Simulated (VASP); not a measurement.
# PaCuGe (P-6m2) in VASP: further runs, part 2 of 2

VASP 6.6.1. The steps go on from the part before.

## 3. Relaxation of shape and atoms at fixed volume, PBEsol, collinear spin (19.20 Å³/atom)

The input, INCAR:

```
SYSTEM = PaCuGe
ALGO = Normal
EDIFF = 1E-6
EDIFFG = -0.04
ENCUT = 600
GGA = PS
IBRION = 2
ISIF = 4
ISMEAR = 0
ISPIN = 2
LASPH = .True.
LCHARG = .False.
LMAXMIX = 6
LORBIT = 11
LREAL = .False.
LWAVE = .False.
MAGMOM = 0.05 0 0
NELM = 150
NSW = 60
PREC = Accurate
SIGMA = 0.05
```

The input, KPOINTS:

```
k-points
0
Gamma
  6 6 4
  0 0 0
```

The input, POSCAR:

```
PaCuGe
1.0
    4.0976711619      0.0000000000      0.0000000000
   -2.0488355810      3.5486873226      0.0000000000
    0.0000000000      0.0000000000      3.9611834751
Pa Cu Ge
1 1 1
Direct
    0.0000000000      0.0000000000      0.0000000000
    0.6666666667      0.3333333333      0.5000000000
    0.3333333333      0.6666666667      0.5000000000
```

Potentials or basis: VASP PAW PBE potentials, release 64 (Pa, Cu, Ge_d).

The run is started by

```bash
$ cat potpaw_PBE.64/Pa/POTCAR potpaw_PBE.64/Cu/POTCAR potpaw_PBE.64/Ge_d/POTCAR > POTCAR
$ mpirun -np 1 vasp_std > vasp.out
```

OUTCAR:

```text
SYSTEM = PaCuGe
   EDIFF = 1E-6
   EDIFFG = -0.04
   ENCUT = 600
   GGA = PS
   IBRION = 2
   ISIF = 4
   ISMEAR = 0
   ISPIN = 2
   LASPH = .True.
   LORBIT = 11
   LREAL = .False.
   NELM = 150
   NSW = 60
   PREC = Accurate

 ion  position               nearest neighbor table
   1  0.000  0.000  0.000-   2 3.09   3 3.09   2 3.09   3 3.09   2 3.09   2 3.09   3 3.09   3 3.09
                             2 3.09   2 3.09   3 3.09   3 3.09
[... 1371 lines left out ...]
  volume of cell :       57.60
      direct lattice vectors                 reciprocal lattice vectors
     4.105387502  0.000000000  0.000000000     0.243582366  0.140632344 -0.000000000
    -2.052693751  3.555369869 -0.000000000    -0.000000000  0.281264689 -0.000000000
     0.000000000  0.000000000  3.946306871    -0.000000000  0.000000000  0.253401480

 POSITION                                       TOTAL-FORCE (eV/Angst)
 -----------------------------------------------------------------------------------
      4.10539      0.00000     -0.00000        -0.000000     -0.000000      0.000000
      2.05269      1.18512      1.97315        -0.000000      0.000000      0.000000
     -0.00000      2.37025      1.97315         0.000000     -0.000000     -0.000000
 -----------------------------------------------------------------------------------
    total drift:                               -0.000002      0.000001     -0.000000

  FREE ENERGIE OF THE ION-ELECTRON SYSTEM (eV)
  ---------------------------------------------------
  free  energy   TOTEN  =       -20.6006760965 eV

  energy  without entropy=      -20.5991916612  energy(sigma->0) =      -20.59993388

 reached required accuracy - stopping structural energy minimisation

 total charge

# of ion       s       p       d       f       tot
--------------------------------------------------
    1        2.154   5.923   1.248   1.125  10.449
    2        0.509   0.515   9.093   0.000  10.118
    3        1.110   1.365  10.045   0.000  12.520
--------------------------------------------------
tot          3.772   7.804  20.386   1.125  33.087

 magnetization (x)

# of ion       s       p       d       f       tot
--------------------------------------------------
    1        0.000   0.000  -0.000  -0.000  -0.000
    2       -0.000  -0.000   0.000   0.000  -0.000
    3        0.000   0.000  -0.000   0.000  -0.000
--------------------------------------------------
tot          0.000  -0.000  -0.000  -0.000  -0.000
```

Wall time 2.2 min (1 thread of Intel Xeon Platinum 8488C (Sapphire Rapids), shared host); peak memory 0.29 GiB.

What came out:

* Free energy: -20.6007 eV
* Energy gained by relaxing: 0.3 meV/atom
* Ionic steps: 2
* Pressure after relaxing: -4.7 GPa
* Band gap on the k mesh: zero (filled and empty bands overlap)
* Net moment: 0.00 μB per cell
* Valence electrons inside the program's atomic spheres: Pa 10.45; Cu 10.12; Ge 12.52

Step by step:
| step | energy change (eV) | largest force (eV/Å) | pressure (GPa) | volume (Å³) |
| --- | --- | --- | --- | --- |
| 1 | 0.0000 | 0.0000 | -4.46 | 57.60 |
| 2 | -0.0010 | 0.0000 | -4.74 | 57.60 |

Final structure:
```
Pa Cu Ge
1.0
     4.10539    0.00000    0.00000
    -2.05269    3.55537    0.00000
     0.00000    0.00000    3.94631
Pa Cu Ge
1 1 1
Direct
  0.00000 0.00000 0.00000
  0.66667 0.33333 0.50000
  0.33333 0.66667 0.50000
```

Caveat: the k points lie up to 0.40 Å⁻¹ apart in the final cell; the PAW data sets were made with another functional, which shifts forces and pressure a little; spin-orbit coupling is left out, which moves the levels of the heavy elements.

## 4. Single point, PBEsol, collinear spin

This run uses another cell than the first one, of 20.21 Å³/atom.

The input, INCAR:

```
  PREC = Accurate
  ENCUT = 520
  EDIFF = 1E-6
  ISMEAR = 0
  SIGMA = 0.05
  LREAL = False
  LASPH = True
  NELM = 150
  ALGO = Normal
  ISIF = 2
  LWAVE = False
  LCHARG = False
  ISPIN = 2
  MAGMOM = 2 0 0
  LORBIT = 11
  LMAXMIX = 6
  GGA = PS
  NBANDS = 30
```

The input, KPOINTS:

```
Automatic mesh
0
Gamma
  6 6 4
```

The input, POSCAR:

```
PaCuGe
1.0
    4.0209227734      0.0000000000      0.0000000000
   -2.0104613867      3.4822212685      0.0000000000
    0.0000000000      0.0000000000      4.3303609318
Pa Cu Ge
1 1 1
Direct
    0.0000000000      0.0000000000      0.0000000000
    0.6666666667      0.3333333333      0.5000000000
    0.3333333333      0.6666666667      0.5000000000
```

Potentials or basis: VASP PAW PBE potentials, release 64 (Pa, Cu, Ge_d).

The run is started by

```bash
$ cat potpaw_PBE.64/Pa/POTCAR potpaw_PBE.64/Cu/POTCAR potpaw_PBE.64/Ge_d/POTCAR > POTCAR
$ mpirun -np 1 vasp_std > vasp.out
```

OUTCAR:

```text
PREC = Accurate
   ENCUT = 520
   EDIFF = 1E-6
   ISMEAR = 0
   LREAL = False
   LASPH = True
   NELM = 150
   ISIF = 2
   ISPIN = 2
   LORBIT = 11
   GGA = PS

 ion  position               nearest neighbor table
   1  0.000  0.000  0.000-   2 3.17   3 3.17   2 3.17   3 3.17   2 3.17   2 3.17   3 3.17   3 3.17
                             2 3.17   2 3.17   3 3.17   3 3.17
   2  0.667  0.333  0.500-   3 2.32   3 2.32   3 2.32   1 3.17   1 3.17   1 3.17   1 3.17   1 3.17
                             1 3.17
   3  0.333  0.667  0.500-   2 2.32   2 2.32   2 2.32   1 3.17   1 3.17   1 3.17   1 3.17   1 3.17
                             1 3.17

[... 1612 lines left out ...]
     4.020922773  0.000000000  0.000000000     0.248699131  0.143586510  0.000000000
    -2.010461387  3.482221269  0.000000000     0.000000000  0.287173021  0.000000000
     0.000000000  0.000000000  4.330360932     0.000000000  0.000000000  0.230927633

 POSITION                                       TOTAL-FORCE (eV/Angst)
 -----------------------------------------------------------------------------------
      0.00000      0.00000      0.00000        -0.000000      0.000000      0.000000
      2.01046      1.16074      2.16518         0.000000     -0.000000      0.000000
     -0.00000      2.32148      2.16518        -0.000000      0.000000      0.000000
 -----------------------------------------------------------------------------------
    total drift:                               -0.000003      0.000002     -0.000000

  FREE ENERGIE OF THE ION-ELECTRON SYSTEM (eV)
  ---------------------------------------------------
  free  energy   TOTEN  =       -20.3134942823 eV

  energy  without entropy=      -20.3101904902  energy(sigma->0) =      -20.31184239

 total charge

# of ion       s       p       d       f       tot
--------------------------------------------------
    1        2.146   5.897   1.173   1.122  10.338
    2        0.508   0.522   9.098   0.000  10.127
    3        1.109   1.341  10.047   0.000  12.497
--------------------------------------------------
tot          3.763   7.759  20.317   1.122  32.962

 magnetization (x)

# of ion       s       p       d       f       tot
--------------------------------------------------
    1        0.000   0.000   0.000   0.000   0.000
    2       -0.000   0.000  -0.000   0.000  -0.000
    3       -0.000  -0.000   0.000   0.000  -0.000
--------------------------------------------------
tot          0.000  -0.000  -0.000   0.000   0.000
```

OSZICAR:

```text
N       E                     dE             d eps       ncg     rms          rms(c)
DAV:   1     0.343503108222E+03    0.34350E+03   -0.16496E+04  2800   0.253E+03
DAV:   2     0.344908231085E+02   -0.30901E+03   -0.28937E+03  2598   0.499E+02
[... 19 lines left out ...]
DAV:  22    -0.203135034007E+02   -0.50395E-05   -0.27495E-04  3716   0.124E-01    0.806E-02
DAV:  23    -0.203134971585E+02    0.62422E-05   -0.66897E-05  4180   0.104E-01    0.480E-02
DAV:  24    -0.203134999347E+02   -0.27762E-05   -0.95950E-06  3228   0.163E-02    0.408E-02
DAV:  25    -0.203134987795E+02    0.11552E-05   -0.70562E-07  1714   0.130E-02    0.230E-02
DAV:  26    -0.203134955534E+02    0.32261E-05   -0.21517E-06  1908   0.224E-02    0.155E-02
DAV:  27    -0.203134945118E+02    0.10416E-05   -0.18161E-06  2308   0.121E-02    0.954E-03
DAV:  28    -0.203134942823E+02    0.22944E-06   -0.49610E-07  1710   0.505E-03
   1 F= -.20313494E+02 E0= -.20311842E+02  d E =-.330379E-02  mag=     0.0001
```

Wall time 2.1 min (1 thread of AMD EPYC 7R13 (Zen 3), shared host); peak memory 0.22 GiB.

Results:

| Quantity | Value |
| --- | --- |
| Free energy | -20.3135 eV |
| Pressure | -8.7 GPa |
| Band gap on the k mesh | zero (filled and empty bands overlap) |
| Net moment | 0.00 μB per cell |
| Valence electrons inside the program's atomic spheres | Pa 10.34; Cu 10.13; Ge 12.50 |

Stress tensor (GPa, compression positive):
```
 -5.16   0.00   0.00
  0.00  -5.16   0.00
  0.00   0.00 -15.88
```

Caveat: the k points lie up to 0.36 Å⁻¹ apart; the PAW data sets were made with another functional, which shifts forces and pressure a little; spin-orbit coupling is left out, which moves the levels of the heavy elements.

## 5. Overview

```csv
task,cell,cutoff (eV),gap on the mesh (eV),pressure (GPa),moment (μB)
single point,"a = 4.108, b = 4.108, c = 3.942 Å, angles 90.0, 90.0, 120.0°, 3 atoms",520,none,-4.8,0.00
relaxation of shape and atoms at fixed volume,"relaxed from a = 4.098, b = 4.098, c = 3.961 Å, angles 90.0, 90.0, 120.0°, 3 atoms",600,none,-4.7,0.00
single point,"a = 4.021, b = 4.021, c = 4.330 Å, angles 90.0, 90.0, 120.0°, 3 atoms",520,none,-8.7,0.00
```

Alike in all rows: level PBEsol; potentials or basis VASP PAW PBE potentials, release 64 (Pa, Cu, Ge_d); spin collinear; k mesh 6 × 6 × 4; smearing gaussian 0.05 eV.

Caveats: all runs use coarse meshes; the PAW data sets were made with another functional, which shifts forces and pressure a little; spin-orbit coupling is left out, which moves the levels of the heavy elements.

Total energies depend on the potentials used, so only differences within one code and one set of settings carry meaning.
